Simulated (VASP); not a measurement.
# GeSe in VASP: further runs, part 2 of 2

VASP 6.6.1. The steps go on from the part before.

## (4) Single point, PBE+D3(BJ) (layers slid over each other)

The input, INCAR:

```
ALGO = Normal ; DIPOL = 0.5 0.5 0.395
EDIFF = 1E-6 ; ENCUT = 410
GGA = PE ; GGA_COMPAT = False
IDIPOL = 3 ; ISIF = 2
ISMEAR = 0 ; IVDW = 12
LASPH = True ; LCHARG = True
LDIPOL = True ; LELF = True
LREAL = False ; LVACPOTAV = True
LVHAR = True ; LWAVE = False
NBANDS = 50 ; NELM = 120
NELMDL = -8 ; PREC = Accurate
SIGMA = 0.05
```

The input, KPOINTS:

```
k-points
0
Gamma
  7 6 1
```

The input, POSCAR:

```
GeSe
1.0
    3.9628572280      0.0000000000      0.0000000000
    0.0000000000      4.2334887882      0.0000000000
    0.0000000000      0.0000000000     22.7020386068
Ge Se
4 4
Direct
    0.7500000000      0.5989648957      0.2021365151
    0.2500000000      0.0989648957      0.3088757118
    1.5000000000      1.3489648957      0.4801300210
    1.0000000000      0.8489648957      0.5868692177
    0.2500000000      0.0174857412      0.1982200840
    0.7500000000      0.5174857412      0.3127921429
    1.0000000000      0.7674857412      0.4762135899
    1.5000000000      1.2674857412      0.5907856488
```

Potentials or basis: VASP PAW PBE potentials, release 64 (Ge_d, Se).

The run is started by

```
> cat potpaw_PBE.64/Ge_d/POTCAR potpaw_PBE.64/Se/POTCAR > POTCAR
> mpirun -np 1 vasp_std > vasp.out
```

OUTCAR:

```text
EDIFF = 1E-6
   ENCUT = 410
   GGA = PE
   ISIF = 2
   ISMEAR = 0
   IVDW = 12
   LASPH = True
   LREAL = False
   NELM = 120
   NELMDL = -8
   PREC = Accurate
 IVDW          = 12

 ion  position               nearest neighbor table
   1  0.750  0.599  0.202-   6 2.54   5 2.66   5 2.66
   2  0.250  0.099  0.309-   5 2.54   6 2.66   6 2.66
   3  0.500  0.349  0.480-   8 2.54   7 2.66   7 2.66
   4  0.000  0.849  0.587-   7 2.54   8 2.66   8 2.66
   5  0.250  0.017  0.198-   2 2.54   1 2.66   1 2.66
[... 1386 lines left out ...]
  Total      -0.16451    -0.13081    -0.92158     0.00634     0.11940     0.10623
  in kB      -0.69203    -0.55029    -3.87680     0.02666     0.50229     0.44688
  external pressure =       -1.71 kB  Pullay stress =        0.00 kB

 VOLUME and BASIS-vectors are now :
 -----------------------------------------------------------------------------
  energy-cutoff  :      410.00
  volume of cell :      380.87
      direct lattice vectors                 reciprocal lattice vectors
     3.962857228  0.000000000  0.000000000     0.252343181  0.000000000  0.000000000
     0.000000000  4.233488788  0.000000000     0.000000000  0.236211798  0.000000000
     0.000000000  0.000000000 22.702038607     0.000000000  0.000000000  0.044048908

 POSITION                                       TOTAL-FORCE (eV/Angst)
 -----------------------------------------------------------------------------------
      2.97214      2.53571      4.58891         0.000235      0.001982     -0.018478
      0.99071      0.41897      7.01211        -0.000673     -0.028908      0.175181
      1.98143      1.47734     10.89993         0.011842      0.014875     -0.159757
      0.00000      3.59408     13.32313         0.001046     -0.009177      0.006945
      0.99071      0.07403      4.50000        -0.008894     -0.010499     -0.035856
      2.97214      2.19077      7.10102        -0.009097      0.011551      0.101042
      0.00000      3.24914     10.81102         0.001057      0.012452     -0.087111
      1.98143      1.13240     13.41204         0.004485      0.007724      0.018035
 -----------------------------------------------------------------------------------
    total drift:                               -0.000045      0.001836      0.001701

  FREE ENERGIE OF THE ION-ELECTRON SYSTEM (eV)
  ---------------------------------------------------
  free  energy   TOTEN  =       -35.9230433354 eV

  energy  without entropy=      -35.9230433354  energy(sigma->0) =      -35.92304334

 vacuum level on the upper side and lower side of the slab         4.309         4.275
```

stdout:

```text
POSCAR found type information on POSCAR GeSe
 POSCAR found :  2 types and       8 ions
 scaLAPACK will be used
 LDA part: xc-table for (Slater+PW92), standard interpolation
 POSCAR, INCAR and KPOINTS ok, starting setup
 FFT: planning ... GRIDC
 FFT: planning ... GRID_SOFT
 FFT: planning ... GRID
 WAVECAR not read
 entering main loop
 -----------------------------------------------------------------------------
|                                                                             |
|           W    W    AA    RRRRR   N    N  II  N    N   GGGG   !!!           |
|           W    W   A  A   R    R  NN   N  II  NN   N  G    G  !!!           |
|           W    W  A    A  R    R  N N  N  II  N N  N  G       !!!           |
|           W WW W  AAAAAA  RRRRR   N  N N  II  N  N N  G  GGG   !            |
|           WW  WW  A    A  R   R   N   NN  II  N   NN  G    G                |
|           W    W  A    A  R    R  N    N  II  N    N   GGGG   !!!           |
|                                                                             |
|     Did not find any points to average over, which means that no vacuum     |
|     field-free region was found. Please increase the size of  your cell     |
|     in the dimension of the dipole correction to obtain accurate            |
|     workfunction values.                                                    |
|                                                                             |
 -----------------------------------------------------------------------------
```

Run time: 16 min. Hardware: 1 thread of Oxide Virtual Turin-like, shared host; peak memory 0.44 GiB.

What came out:

```yaml
Free_energy: -35.9230 eV
Largest_force: 0.178 eV/Å
Band_gap_on_the_k_mesh: 1.21 eV (least direct gap 1.49 eV)
Dispersion_energy_per_atom: -0.275 eV
```

Forces in eV/Å, atoms in the order of the input:
```
Ge   0.000  0.002 -0.018
Ge  -0.001 -0.029  0.175
Ge   0.012  0.015 -0.160
Ge   0.001 -0.009  0.007
Se  -0.009 -0.010 -0.036
Se  -0.009  0.012  0.101
Se   0.001  0.012 -0.087
Se   0.004  0.008  0.018
```

Levels at points of the mesh, in eV from the valence-band top:
```csv
k point,band 37,band 38,band 39,band 40,band 41,band 42,band 43,band 44
"(0.00, 0.00, 0.00)",-1.74,-1.71,-0.75,-0.54,1.40,2.37,2.92,2.96
"(0.00, 0.50, 0.00)",-0.38,-0.34,-0.31,-0.27,1.62,1.67,1.70,1.75
```

Caveat: the cell differs from its parent crystal (layers slid over each other).

## (5) The runs side by side

| cell | gap on the mesh (eV) | largest force (eV/Å) |
| --- | --- | --- |
| as given, atomic positions A | 1.19 | 0.17 |
| as given, atomic positions B | 1.19 | 0.16 |
| as given, atomic positions C | 1.21 | 0.18 |

Alike in all rows: task single point; level PBE+D3(BJ); potentials or basis VASP PAW PBE potentials, release 64 (Ge_d, Se); no spin polarisation; k mesh 7 × 6 × 1; cutoff (eV) 410; smearing gaussian 0.05 eV.

Absolute energies hang on the potentials; compare differences alone.
